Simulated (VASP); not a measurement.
# Re (Im-3m) in VASP: single point with PBEsol

Aim: the single point of Re with PBEsol.

All numbers are computed with VASP 6.6.1; they aren't measurements. Logs are shortened: lines on timing, memory, paths and dates and some standing lists are left out, and cuts for length are marked.

### 1 The cell of the first run

It takes space group Im-3m (No. 229, cubic). The conventional cell has a = 3.085 Å, b = 3.085 Å, c = 3.085 Å, α = 90.00°, β = 90.00°, γ = 90.00°. Re (site symmetry m-3m) has 14 Re at 2.67 to 3.09 Å within 3.5 Å.

### 2 Single point, PBEsol

INCAR reads:

```
PREC = Accurate
ENCUT = 520
EDIFF = 1E-6
ISMEAR = 0
SIGMA = 0.1
LREAL = F
LASPH = T
NELM = 80
ALGO = Normal
ISIF = 2
LWAVE = F
LCHARG = F
GGA = PS
NBANDS = 10
```

KPOINTS reads:

```
Automatic mesh
0
Gamma
  20 20 20
```

POSCAR reads:

```
Re
1.0
   -1.5425070885      1.5425070885      1.5425070885
    1.5425070885     -1.5425070885      1.5425070885
    1.5425070885      1.5425070885     -1.5425070885
Re
1
Direct
    0.0000000000      0.0000000000      0.0000000000
```

Potentials or basis: VASP PAW PBE potentials, release 64 (Re).

Launch:

```console
$ cat potpaw_PBE.64/Re/POTCAR > POTCAR
$ mpirun -np 1 vasp_std > vasp.out
```

OUTCAR:

```text
PREC = Accurate
   ENCUT = 520
   EDIFF = 1E-6
   ISMEAR = 0
   LREAL = F
   LASPH = T
   NELM = 80
   ISIF = 2
   GGA = PS

 ion  position               nearest neighbor table
   1  0.000  0.000  0.000-

  LATTYP: Found a body centered cubic cell.
 ALAT       =     3.0850141770

  Lattice vectors:

 A1 = (  -1.5425070885,   1.5425070885,   1.5425070885)
 A2 = (   1.5425070885,  -1.5425070885,   1.5425070885)
 A3 = (   1.5425070885,   1.5425070885,  -1.5425070885)

Analysis of symmetry for initial positions (statically):
=====================================================================
 Subroutine PRICEL returns:
 Original cell was already a primitive cell.

 Routine SETGRP: Setting up the symmetry group for a
 body centered cubic supercell.

 Subroutine GETGRP returns: Found 48 space group operations
 (whereof 48 operations were pure point group operations)
 out of a pool of 48 trial point group operations.

The static configuration has the point symmetry O_h .

Analysis of symmetry for dynamics (positions and initial velocities):
=====================================================================
 Subroutine PRICEL returns:
 Original cell was already a primitive cell.

 Routine SETGRP: Setting up the symmetry group for a
 body centered cubic supercell.

 Subroutine GETGRP returns: Found 48 space group operations
 (whereof 48 operations were pure point group operations)
 out of a pool of 48 trial point group operations.

The dynamic configuration has the point symmetry O_h .

 Subroutine INISYM returns: Found 48 space group operations
 (whereof 48 operations are pure point group operations),
 and found     1 'primitive' translations

----------------------------------------------------------------------------------------

                                     Primitive cell

  volume of cell :      14.6805

  direct lattice vectors                    reciprocal lattice vectors
    -1.542507089  1.542507089  1.542507089     0.000000000  0.324147619  0.324147619
     1.542507089 -1.542507089  1.542507089     0.324147619  0.000000000  0.324147619
     1.542507089  1.542507089 -1.542507089     0.324147619  0.324147619  0.000000000

  length of vectors
     2.671700648  2.671700648  2.671700648     0.458413959  0.458413959  0.458413959

  position of ions in fractional coordinates (direct lattice)
     0.000000000  0.000000000  0.000000000

  ion indices of the primitive-cell ions
   primitive index   ion index
                 1           1

----------------------------------------------------------------------------------------

 KPOINTS: Automatic mesh

Automatic generation of k-mesh.
 Grid dimensions read from file:
 generate k-points for:   20   20   20

 Generating k-lattice:

  Cartesian coordinates                     Fractional coordinates (reciprocal lattice)
     0.000000000  0.016207381  0.016207381     0.050000000  0.000000000  0.000000000
     0.016207381  0.000000000  0.016207381     0.000000000  0.050000000  0.000000000
     0.016207381  0.016207381  0.000000000     0.000000000  0.000000000  0.050000000

  Length of vectors
     0.022920698  0.022920698  0.022920698

  Shift w.r.t. Gamma in fractional coordinates (k-lattice)
     0.000000000  0.000000000  0.000000000

 Subroutine IBZKPT returns following result:
 ===========================================

 Found    256 irreducible k-points:

 Following reciprocal coordinates:
            Coordinates               Weight
  0.000000  0.000000  0.000000      1.000000
  0.050000  0.000000  0.000000     12.000000
  0.100000  0.000000  0.000000     12.000000
  0.150000  0.000000  0.000000     12.000000
  0.200000  0.000000  0.000000     12.000000
  0.250000  0.000000  0.000000     12.000000
[... 16 lines left out ...]
  0.200000  0.100000 -0.000000     48.000000
  0.250000  0.100000 -0.000000     48.000000
 [... further k-points ...]
   k-points           NKPTS =    256   k-points in BZ     NKDIM =    256   number of bands    NBANDS=     10
   number of dos      NEDOS =    301   number of ions     NIONS =      1
   total plane-waves  NPLWV =   8000
   dimension x,y,z NGX =    20 NGY =   20 NGZ =   20
   dimension x,y,z NGXF=    40 NGYF=   40 NGZF=   40
   ions per type =               1
   NGX,Y,Z   is equivalent  to a cutoff of  12.44, 12.44, 12.44 a.u.
   NGXF,Y,Z  is equivalent  to a cutoff of  24.89, 24.89, 24.89 a.u.
 SYSTEM =  unknown system
   PREC   = accura    normal or accurate (medium, high low for compatibility)
   ISTART =      0    job   : 0-new  1-cont  2-samecut
   ICHARG =      2    charge: 1-file 2-atom 10-const
   ISPIN  =      1    spin polarized calculation?
   LNONCOLLINEAR =      F non collinear calculations
   LSORBIT =      F    spin-orbit coupling
   LASPH  =      T    aspherical Exc in radial PAW
   ENCUT  =  520.0 eV  38.22 Ry    6.18 a.u.   4.97  4.97  4.97*2*pi/ulx,y,z
   NELM   =     80;   NELMIN=  2; NELMDL= -5     # of ELM steps
   EDIFF  = 0.1E-05   stopping-criterion for ELM
   LREAL  =      F    real-space projection
   EDIFFG = 0.1E-04   stopping-criterion for IOM
   NSW    =      0    number of steps for IOM
   IBRION =     -1    ionic relax: 0-MD 1-quasi-New 2-CG
   NFREE  =      0    steps in history (QN), initial steepest desc. (CG)
   ISIF   =      2    stress and relaxation
   ISYM   =      2    0-nonsym 1-usesym 2-fastsym
   POTIM  = 0.5000    time-step for ionic-motion
   TEBEG  =    0.0;   TEEND  =   0.0 temperature during run
   PSTRESS=    0.0 pullay stress
   NELECT =       7.0000    total number of electrons
   NUPDOWN=      -1.0000    fix difference up-down
   EMIN   =  10.00;   EMAX   =-10.00  energy-range for DOS
   EFERMI =   0.00;   METHOD = LEGACY
   ISMEAR =     0;   SIGMA  =   0.10  broadening in eV -4-tet -1-fermi 0-gaus
   EFERMI_NEDOS =   21; number of points for ismear=-14 and -15
   IALGO  =     38    algorithm
   IMIX   =      4    mixing-type and parameters
     AMIX     =   0.40;   BMIX     =  1.00
     AMIX_MAG =   1.60;   BMIX_MAG =  1.00
  volume/ion in A,a.u.               =      14.68        99.07
  Fermi-wavevector in a.u.,A,eV,Ry     =   1.278970  2.416903 22.255923  1.635764
  Thomas-Fermi vector in A             =   2.411482
   LORBIT       =      0    0 simple, 1 ext, 2 COOP (PROOUT), +10 PAW based schemes
   GGA     = PS    functional components
   LHFCALC =     F    Hartree Fock is set to
   AEXX    =    0.0000 exact exchange contribution
   IVDW    =     0    specifies the selected vdW correction
   LEPSILON=     F    determine dielectric tensor
   LRPA    =     F    only Hartree local field effects (RPA)
 non-spin polarized calculation
 Gauss-broadening in eV      SIGMA  =   0.10
  energy-cutoff  :      520.00
  volume of cell :       14.68
 maximum number of plane-waves:       420
   NGX =  9   NGY =  9   NGZ =  9

 number of electron       6.9999999 magnetization

 Free energy of the ion-electron system (eV)
  ---------------------------------------------------
  ext. energy  EPLUGINS =         0.00000000
  ---------------------------------------------------
  free energy    TOTEN  =       -13.04787381 eV

  energy without entropy =      -13.04312221  energy(sigma->0) =      -13.04549801

 E-fermi :   8.6825     XC(G=0): -13.8339

 val. band max:        8.6745862894   @ k =   0.2000   0.0500   0.0000
 cond. band min:       8.6842583291   @ k =  -0.3000   0.3000   0.0500
 fundamental gap:      0.0096720397
 Fermi energy:         8.6825374092

 k-point     1 :       0.0000    0.0000    0.0000
  band No.  band energies     occupation
      1      -2.1581      2.00000
      2       5.9497      2.00000
      3       5.9497      2.00000
      4       5.9497      2.00000
      5       9.4316      0.00000
      6       9.4316      0.00000
      7      24.2749      0.00000
      8      24.2749      0.00000
      9      24.2749      0.00000
     10      36.4656      0.00000

 k-point     2 :       0.0500    0.0000    0.0000
  band No.  band energies     occupation
      1      -2.0340      2.00000
      2       5.8792      2.00000
      3       5.9392      2.00000
      4       6.0694      2.00000
      5       9.3228      0.00000
      6       9.4347      0.00000
      7      24.3735      0.00000
      8      24.4835      0.00000
      9      24.5471      0.00000
     10      35.2085      0.00000

 k-point     3 :       0.1000    0.0000    0.0000
  band No.  band energies     occupation
      1      -1.6722      2.00000
      2       5.6805      2.00000
      3       5.8919      2.00000
      4       6.4252      2.00000
      5       9.0675      0.00000
      6       9.4479      0.00000
      7      24.6224      0.00000
      8      25.0952      0.00000
      9      25.2539      0.00000
     10      33.3531      0.00000

 k-point     4 :       0.1500    0.0000    0.0000
  band No.  band energies     occupation
      1      -1.1077      2.00000
      2       5.3866      2.00000
      3       5.7766      2.00000
      4       7.0067      2.00000
      5       8.8275      0.04031
      6       9.4800      0.00000
      7      24.8518      0.00000
      8      26.0387      0.00000
      9      26.0716      0.00000
     10      31.8952      0.00000
[... 222 lines left out ...]
 k-point    22 :       0.1500    0.1000   -0.0000
  band No.  band energies     occupation
      1      -0.0945      2.00000
      2       5.0563      2.00000
      3       5.2775      2.00000
      4       8.2749      2.00000
      5       8.4936      1.99245
      6       9.7567      0.00000
      7      25.2414      0.00000
      8      25.8966      0.00000
      9      27.1536      0.00000
     10      30.8948      0.00000

 k-point    23 :       0.2000    0.1000   -0.0000
  band No.  band energies     occupation
      1       0.6191      2.00000
      2       4.7095      2.00000
      3       5.1581      2.00000
      4       8.5294      1.96964
      5       9.3021      0.00000
      6       9.8974      0.00000
      7      24.2191      0.00000
      8      25.3991      0.00000
      9      28.1145      0.00000
     10      30.4000      0.00000

 k-point    24 :       0.2500    0.1000   -0.0000
  band No.  band energies     occupation
      1       1.1851      2.00000
      2       4.3878      2.00000
      3       5.2962      2.00000
      4       8.7292      0.50921
      5      10.0108      0.00000
      6      10.4578      0.00000
      7      22.9022      0.00000
      8      24.2190      0.00000
      9      29.0075      0.00000
     10      29.6029      0.00000

 [... further k-points ...]
[... 5 lines left out ...]
  --------------------------------------------------------------------------------------
  -------------------------------------------------------------------------------------
  Total        0.0013022      0.0013022      0.0013022      0.0000000      0.0000000      0.0000000
  in kB        0.1421171      0.1421171      0.1421171      0.0000000      0.0000000      0.0000000
  external PRESSURE =       0.1421171 kB  Pullay stress =       0.0000000 kB

 VOLUME and BASIS-vectors are now :
 -----------------------------------------------------------------------------
  energy-cutoff  :      520.00
  volume of cell :       14.68
      direct lattice vectors                 reciprocal lattice vectors
    -1.542507089  1.542507089  1.542507089     0.000000000  0.324147619  0.324147619
     1.542507089 -1.542507089  1.542507089     0.324147619  0.000000000  0.324147619
     1.542507089  1.542507089 -1.542507089     0.324147619  0.324147619  0.000000000

 POSITION                                       TOTAL-FORCE (eV/Angst)
 -----------------------------------------------------------------------------------
      0.00000      0.00000      0.00000         0.000000      0.000000      0.000000
 -----------------------------------------------------------------------------------
    total drift:                                0.000000      0.000000      0.000000

  FREE ENERGIE OF THE ION-ELECTRON SYSTEM (eV)
  ---------------------------------------------------
  free  energy   TOTEN  =       -13.0478738052 eV

  energy  without entropy=      -13.0431222081  energy(sigma->0) =      -13.04549801
```

It took 47 s on 1 thread of Intel Xeon 8259CL, shared host; peak memory 0.16 GiB.

Results:

| Quantity | Value |
| --- | --- |
| Free energy | -13.0479 eV |
| Pressure | 0.0 GPa |

Caveat: the PAW data sets were made with another functional, which shifts forces and pressure a little; spin-orbit coupling is left out, which moves the levels of the heavy elements.
